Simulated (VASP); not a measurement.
# Se (P3_121) in VASP: further runs

The runs below take Se through single point, relaxation of cell and atoms, with PBE.

Program: VASP 6.6.1. These are calculated values, not measurements. Logs are shortened: lines on timing, memory, paths and dates and some standing lists are left out, and cuts for length are marked.

## Step 1: The cell of the first run

The structure is trigonal, space group P3_121 (No. 152). Conventional cell: a = 4.521 Å, b = 4.521 Å, c = 5.045 Å, α = 90.00°, β = 90.00°, γ = 120.00°. Se (site symmetry 2) has 2 Se at 2.40 Å within 3.2 Å.

## Step 2: Single point, PBE

Contents of INCAR:

```
  ALGO = Normal
  EDIFF = 1E-7
  ENCUT = 520
  GGA = PE
  ISIF = 2
  ISMEAR = -1
  LASPH = T
  LCHARG = F
  LREAL = F
  LWAVE = F
  NBANDS = 16
  NELM = 80
  PREC = Accurate
  SIGMA = 0.05
```

Contents of KPOINTS:

```
k-points
0
Gamma
  7 7 6
```

Contents of POSCAR:

```
Se
1.0
    4.5212982819      0.0000000000      0.0000000000
   -2.2606491409      3.9155591702      0.0000000000
    0.0000000000      0.0000000000      5.0451872320
Se
3
Direct
    0.7811845007      0.7811845007      0.0000000000
    0.0000000000      0.2188154993      0.6666666667
    0.2188154993      0.0000000000      0.3333333333
```

Potentials or basis: VASP PAW PBE potentials, release 64 (Se).

Started as:

```bash
> cat potpaw_PBE.64/Se/POTCAR > POTCAR
> mpirun -np 1 vasp_std > vasp.out
```

OUTCAR:

```text
EDIFF = 1E-7
   ENCUT = 520
   GGA = PE
   ISIF = 2
   ISMEAR = -1
   LASPH = T
   LREAL = F
   NELM = 80
   PREC = Accurate

 ion  position               nearest neighbor table
   1  0.781  0.781  0.000-   2 2.40   3 2.40
   2  0.000  0.219  0.667-   1 2.40   3 2.40
   3  0.219  0.000  0.333-   1 2.40   2 2.40

  LATTYP: Found a hexagonal cell.
 ALAT       =     4.5212982819
 C/A-ratio  =     1.1158713532

  Lattice vectors:

 A1 = (   4.5212982819,   0.0000000000,   0.0000000000)
 A2 = (  -2.2606491409,   3.9155591702,   0.0000000000)
 A3 = (   0.0000000000,   0.0000000000,   5.0451872320)

Analysis of symmetry for initial positions (statically):
=====================================================================
 Subroutine PRICEL returns:
 Original cell was already a primitive cell.

 Routine SETGRP: Setting up the symmetry group for a
 hexagonal supercell.

 Subroutine GETGRP returns: Found  6 space group operations
 (whereof  2 operations were pure point group operations)
 out of a pool of 24 trial point group operations.

The static configuration has the point symmetry C_2 .
 The point group associated with its full space group is D_3 .

Analysis of symmetry for dynamics (positions and initial velocities):
=====================================================================
 Subroutine PRICEL returns:
 Original cell was already a primitive cell.

 Routine SETGRP: Setting up the symmetry group for a
 hexagonal supercell.

 Subroutine GETGRP returns: Found  6 space group operations
 (whereof  2 operations were pure point group operations)
 out of a pool of 24 trial point group operations.

The dynamic configuration has the point symmetry C_2 .
 The point group associated with its full space group is D_3 .

 Subroutine INISYM returns: Found  6 space group operations
 (whereof  2 operations are pure point group operations),
 and found     1 'primitive' translations

----------------------------------------------------------------------------------------

                                     Primitive cell

  volume of cell :      89.3170

[... 85 lines left out ...]
   LNONCOLLINEAR =      F non collinear calculations
   LSORBIT =      F    spin-orbit coupling
   LASPH  =      T    aspherical Exc in radial PAW
   ENCUT  =  520.0 eV  38.22 Ry    6.18 a.u.   8.41  8.41  9.38*2*pi/ulx,y,z
   NELM   =     80;   NELMIN=  2; NELMDL= -5     # of ELM steps
   EDIFF  = 0.1E-06   stopping-criterion for ELM
   LREAL  =      F    real-space projection
   EDIFFG = 0.1E-05   stopping-criterion for IOM
   NSW    =      0    number of steps for IOM
   IBRION =     -1    ionic relax: 0-MD 1-quasi-New 2-CG
   NFREE  =      0    steps in history (QN), initial steepest desc. (CG)
   ISIF   =      2    stress and relaxation
   ISYM   =      2    0-nonsym 1-usesym 2-fastsym
   POTIM  = 0.5000    time-step for ionic-motion
   TEBEG  =    0.0;   TEEND  =   0.0 temperature during run
   PSTRESS=    0.0 pullay stress
   NELECT =      18.0000    total number of electrons
   NUPDOWN=      -1.0000    fix difference up-down
   EMIN   =  10.00;   EMAX   =-10.00  energy-range for DOS
   EFERMI =   0.00;   METHOD = LEGACY
   ISMEAR =    -1;   SIGMA  =   0.05  broadening in eV -4-tet -1-fermi 0-gaus
   EFERMI_NEDOS =   21; number of points for ismear=-14 and -15
   IALGO  =     38    algorithm
   IMIX   =      4    mixing-type and parameters
     AMIX     =   0.40;   BMIX     =  1.00
     AMIX_MAG =   1.60;   BMIX_MAG =  1.00
  volume/ion in A,a.u.               =      29.77       200.91
  Fermi-wavevector in a.u.,A,eV,Ry     =   0.959815  1.813788 12.534300  0.921245
  Thomas-Fermi vector in A             =   2.089044
   LORBIT       =      0    0 simple, 1 ext, 2 COOP (PROOUT), +10 PAW based schemes
   GGA     = PE    functional components
   LHFCALC =     F    Hartree Fock is set to
   AEXX    =    0.0000 exact exchange contribution
   IVDW    =     0    specifies the selected vdW correction
   LEPSILON=     F    determine dielectric tensor
   LRPA    =     F    only Hartree local field effects (RPA)
 non-spin polarized calculation
  energy-cutoff  :      520.00
  volume of cell :       89.32
 maximum number of plane-waves:      2461
 NGX is ok and might be reduce to    36

 number of electron      18.0000001 magnetization

 Free energy of the ion-electron system (eV)
  ---------------------------------------------------
  ext. energy  EPLUGINS =         0.00000000
  ---------------------------------------------------
  free energy    TOTEN  =       -10.51080452 eV

  energy without entropy =      -10.51080410  energy(sigma->0) =      -10.51080431

 E-fermi :   2.4185     XC(G=0):  -8.4285

 val. band max:        1.8188707016   @ k =   0.4286   0.1429   0.5000
 cond. band min:       3.0085228755   @ k =   0.2857   0.2857   0.5000
 fundamental gap:      1.1896521739
 Fermi energy:         2.4184733008

 k-point     1 :       0.0000    0.0000    0.0000
  band No.  band energies     occupation
      1     -13.5395      2.00000
      2      -9.7211      2.00000
      3      -9.7211      2.00000
      4      -1.8870      2.00000
      5      -1.8870      2.00000
      6      -1.5845      2.00000
[... 433 lines left out ...]
      3      -8.4354      2.00000
      4      -3.0260      2.00000
      5      -2.3021      2.00000
      6      -1.5028      2.00000
[... 8 lines left out ...]
     15       9.4045      0.00000
     16      10.0294      0.00000

 [... further k-points ...]

------------------------ aborting loop because EDIFF is reached ----------------------------------------

  FORCE on cell =-STRESS in cart. coord.  units (eV):
  Direction    XX          YY          ZZ          XY          YZ          ZX
  --------------------------------------------------------------------------------------
  -------------------------------------------------------------------------------------
  Total        0.0502677      0.0502677      0.0715888      0.0000000      0.0000000     -0.0000000
  in kB        0.9017063      0.9017063      1.2841675      0.0000000      0.0000000     -0.0000000
  external PRESSURE =       1.0291934 kB  Pullay stress =       0.0000000 kB

 VOLUME and BASIS-vectors are now :
 -----------------------------------------------------------------------------
  energy-cutoff  :      520.00
  volume of cell :       89.32
      direct lattice vectors                 reciprocal lattice vectors
     4.521298282  0.000000000  0.000000000     0.221175410  0.127695682  0.000000000
    -2.260649141  3.915559170  0.000000000     0.000000000  0.255391365  0.000000000
     0.000000000  0.000000000  5.045187232     0.000000000  0.000000000  0.198208700

 POSITION                                       TOTAL-FORCE (eV/Angst)
 -----------------------------------------------------------------------------------
      1.76598      3.05877      0.00000        -0.013374     -0.023164      0.000000
     -0.49467      0.85679      3.36346        -0.013374      0.023164      0.000000
      0.98933      0.00000      1.68173         0.026747     -0.000000     -0.000000
 -----------------------------------------------------------------------------------
    total drift:                                0.000000      0.000001     -0.000000

  FREE ENERGIE OF THE ION-ELECTRON SYSTEM (eV)
  ---------------------------------------------------
  free  energy   TOTEN  =       -10.5108045172 eV

  energy  without entropy=      -10.5108040954  energy(sigma->0) =      -10.51080431
```

OSZICAR:

```text
N       E                     dE             d eps       ncg     rms          rms(c)
DAV:   1     0.835773925461E+02    0.83577E+02   -0.69643E+03  1280   0.917E+02
DAV:   2    -0.485842570188E+01   -0.88436E+02   -0.84312E+02  1696   0.154E+02
DAV:   3    -0.105548427335E+02   -0.56964E+01   -0.56769E+01  1576   0.442E+01
DAV:   4    -0.105975572344E+02   -0.42715E-01   -0.42708E-01  1640   0.458E+00
DAV:   5    -0.105978771857E+02   -0.31995E-03   -0.31995E-03  1608   0.392E-01    0.646E+00
DAV:   6    -0.105336537557E+02    0.64223E-01   -0.37550E-02  1584   0.120E+00    0.399E+00
DAV:   7    -0.105111910051E+02    0.22463E-01   -0.76840E-02  1512   0.169E+00    0.201E-01
DAV:   8    -0.105106221510E+02    0.56885E-03   -0.90437E-03  1400   0.570E-01    0.975E-02
DAV:   9    -0.105107543906E+02   -0.13224E-03   -0.28585E-04  1792   0.110E-01    0.318E-02
DAV:  10    -0.105108011316E+02   -0.46741E-04   -0.59484E-05  1456   0.508E-02    0.768E-03
DAV:  11    -0.105108046237E+02   -0.34921E-05   -0.89434E-06  1768   0.174E-02    0.388E-03
DAV:  12    -0.105108045346E+02    0.89124E-07   -0.18902E-06  1504   0.858E-03    0.195E-03
DAV:  13    -0.105108045172E+02    0.17418E-07   -0.30599E-07  1704   0.309E-03
   1 F= -.10510805E+02 E0= -.10510804E+02  d E =-.421794E-06
```

Wall time 30 s (1 thread of AMD EPYC 9R45 (Zen 5), shared host); peak memory 0.2 GiB.

What came out:

| Item | Value |
| --- | --- |
| Free energy | -10.5108 eV |
| Pressure | 0.1 GPa |
| Largest force | 0.027 eV/Å |
| Band gap on the k mesh | 1.19 eV (least direct gap 1.41 eV) |

Forces in eV/Å, atoms in the order of the input:
```
Se  -0.013 -0.023  0.000
Se  -0.013  0.023  0.000
Se   0.027  0.000  0.000
```

A k mesh can miss the band edges. A hybrid or GW would open this gap; PBE tends to underestimate it.

## Step 3: Relaxation of cell and atoms, PBE

This run uses another cell than the first one, of 27.26 Å³/atom.

Contents of INCAR:

```
PREC = Accurate
ENCUT = 600
EDIFF = 1E-7
ISMEAR = -1
SIGMA = 0.05
LREAL = False
LASPH = True
NELM = 60
ALGO = Normal
ISIF = 3
LWAVE = False
LCHARG = False
GGA = PE
IBRION = 2
NSW = 60
EDIFFG = -0.01
```

Contents of KPOINTS:

```
regular mesh
0
Gamma
  7 7 6
```

Contents of POSCAR:

```
Se
1.0
    4.3662000000      0.0000000000      0.0000000000
   -2.1831000000      3.7812401180      0.0000000000
    0.0000000000      0.0000000000      4.9536000000
Se
3
Direct
    0.7746000000      0.7746000000      0.0000000000
    0.0000000000      0.2254000000      0.6666666667
    0.2254000000      0.0000000000      0.3333333333
```

Potentials or basis: VASP PAW PBE potentials, release 64 (Se).

Started as:

```bash
> cat potpaw_PBE.64/Se/POTCAR > POTCAR
> mpirun -np 1 vasp_std > vasp.out
```

OUTCAR:

```text
PREC = Accurate
   ENCUT = 600
   EDIFF = 1E-7
   ISMEAR = -1
   LREAL = False
   LASPH = True
   NELM = 60
   ISIF = 3
   GGA = PE
   IBRION = 2
   NSW = 60
   EDIFFG = -0.01

 ion  position               nearest neighbor table
   1  0.775  0.775  0.000-   2 2.37   3 2.37
   2  0.000  0.225  0.667-   1 2.37   3 2.37
   3  0.225  0.000  0.333-   1 2.37   2 2.37

  LATTYP: Found a hexagonal cell.
 ALAT       =     4.3662000000
 C/A-ratio  =     1.1345334616

  Lattice vectors:

 A1 = (   4.3662000000,   0.0000000000,   0.0000000000)
 A2 = (  -2.1831000000,   3.7812401180,   0.0000000000)
 A3 = (   0.0000000000,   0.0000000000,   4.9536000000)

Analysis of symmetry for initial positions (statically):
=====================================================================
[... 387 lines left out ...]
      5      -1.8679      2.00000
      6      -1.5746      2.00000
      7       0.0032      2.00000
      8       0.0032      2.00000
      9       1.5351      2.00000
     10       3.7671      0.00000
     11       3.7671      0.00000
     12       4.1357      0.00000
     13       7.7476      0.00000
[... 354 lines left out ...]
  band No.  band energies     occupation
      1     -12.8449      2.00000
      2     -11.5390      2.00000
      3      -8.4320      2.00000
      4      -3.0067      2.00000
      5      -2.2868      2.00000
      6      -1.4903      2.00000
      7       0.1155      2.00000
      8       0.3689      2.00000
      9       1.1410      2.00000
     10       3.6723      0.00000
     11       4.1370      0.00000
     12       4.7608      0.00000
     13       8.3202      0.00000

 [... further k-points ...]

------------------------ aborting loop because EDIFF is reached ----------------------------------------

  FORCE on cell =-STRESS in cart. coord.  units (eV):
  Direction    XX          YY          ZZ          XY          YZ          ZX
  --------------------------------------------------------------------------------------
  -------------------------------------------------------------------------------------
  Total        0.0103643      0.0103643      0.0176873     -0.0000000      0.0000000     -0.0000000
  in kB        0.1861847      0.1861847      0.3177345     -0.0000000      0.0000000     -0.0000000
  external PRESSURE =       0.2300346 kB  Pullay stress =       0.0000000 kB
[... 18 lines left out ...]
  FREE ENERGIE OF THE ION-ELECTRON SYSTEM (eV)
  ---------------------------------------------------
  free  energy   TOTEN  =       -10.5107919801 eV

  energy  without entropy=      -10.5107915489  energy(sigma->0) =      -10.51079176

 reached required accuracy - stopping structural energy minimisation
```

OSZICAR:

```text
N       E                     dE             d eps       ncg     rms          rms(c)
DAV:   1     0.961812553803E+02    0.96181E+02   -0.79889E+03  1040   0.129E+03
DAV:   2    -0.366892089118E+01   -0.99850E+02   -0.96077E+02  1431   0.185E+02
DAV:   3    -0.104802742481E+02   -0.68114E+01   -0.67704E+01  1255   0.564E+01
[... 144 lines left out ...]
DAV:   2    -0.105109736975E+02    0.40358E-03   -0.20872E-03  1150   0.311E-01    0.645E-02
DAV:   3    -0.105108012858E+02    0.17241E-03   -0.39442E-04  1175   0.113E-01    0.275E-02
DAV:   4    -0.105107914189E+02    0.98669E-05   -0.54538E-05  1215   0.454E-02    0.121E-02
DAV:   5    -0.105107919507E+02   -0.53179E-06   -0.20219E-06  1190   0.108E-02    0.404E-03
DAV:   6    -0.105107919801E+02   -0.29400E-07   -0.32793E-07  1230   0.400E-03
  16 F= -.10510792E+02 E0= -.10510792E+02  d E =-.125508E-02
```

CONTCAR:

```text
Se
   1.00000000000000
     4.5173843170041001   -0.0000000000000002    0.0000000000000000
    -2.2586921585020501    3.9121695771789686   -0.0000000000000000
    -0.0000000000000000    0.0000000000000000    5.0466537776706604
  Se
     3
Direct
     0.7806522481906967    0.7806522481906969    0.0000000000000000
     0.0000000000000000    0.2193477518093034    0.6666666667000030
     0.2193477518093035    0.0000000000000000    0.3333333332999970

  0.00000000E+00  0.00000000E+00  0.00000000E+00
  0.00000000E+00  0.00000000E+00  0.00000000E+00
  0.00000000E+00  0.00000000E+00  0.00000000E+00
```

Wall time 3.9 min (1 thread of AMD EPYC 9R45 (Zen 5), shared host); peak memory 0.21 GiB.

What came out:

```yaml
Free_energy: -10.5108 eV
Relaxed_volume: 29.73 Å³/atom
Relaxed_cell: a = 4.517 Å, b = 4.517 Å, c = 5.047 Å, α = 90.00°, β = 90.00°, γ = 120.00°
Space_group_after_relaxing_to_0.1_Å: P3_121 (No. 152)
Energy_gained_by_relaxing: 13.5 meV/atom
Ionic_steps: 16
Pressure_after_relaxing: 0.0 GPa
Band_gap_on_the_k_mesh: 1.19 eV (least direct gap 1.40 eV)
```

Forces in eV/Å, atoms in the order of the input:
```
Se  -0.001 -0.002  0.000
Se  -0.001  0.002  0.000
Se   0.002  0.000  0.000
```

Step by step:
| step | energy change (eV) | largest force (eV/Å) | pressure (GPa) | volume (Å³) |
| --- | --- | --- | --- | --- |
| 1 | 0.0000 | 0.4330 | 2.91 | 81.78 |
| 2 | -0.0049 | 0.5156 | -2.12 | 87.77 |
| 3 | -0.0350 | 0.0946 | 0.10 | 84.78 |
| 4 | -0.0350 | 0.0851 | 0.15 | 84.72 |
| 5 | -0.0363 | 0.0653 | 0.13 | 85.00 |
| 6 | -0.0378 | 0.0147 | 0.09 | 85.69 |
| 7 | -0.0378 | 0.0077 | 0.09 | 85.78 |
| 8 | -0.0383 | 0.0187 | 0.02 | 86.14 |
| 9 | -0.0392 | 0.0515 | -0.17 | 87.24 |
| 10 | -0.0389 | 0.1145 | -0.51 | 89.44 |
| 11 | -0.0394 | 0.0748 | -0.30 | 88.08 |
| 12 | -0.0395 | 0.0709 | -0.29 | 88.14 |
| 13 | -0.0398 | 0.0591 | -0.24 | 88.32 |
| 14 | -0.0403 | 0.0343 | -0.13 | 88.69 |
| 15 | -0.0406 | 0.0186 | 0.09 | 89.41 |
| 16 | -0.0406 | 0.0021 | 0.02 | 89.19 |

Final structure:
```yaml
crystal:
  lattice:
    - [4.51738, 0.00000, 0.00000]
    - [-2.25869, 3.91217, 0.00000]
    - [0.00000, 0.00000, 5.04665]
  atoms:
    - { symbol: Se, position: [0.78065, 0.78065, 0.00000] }
    - { symbol: Se, position: [0.00000, 0.21935, 0.66667] }
    - { symbol: Se, position: [0.21935, 0.00000, 0.33333] }
```

A k mesh can miss the band edges. PBE usually gives volumes a little too large and moduli too small.
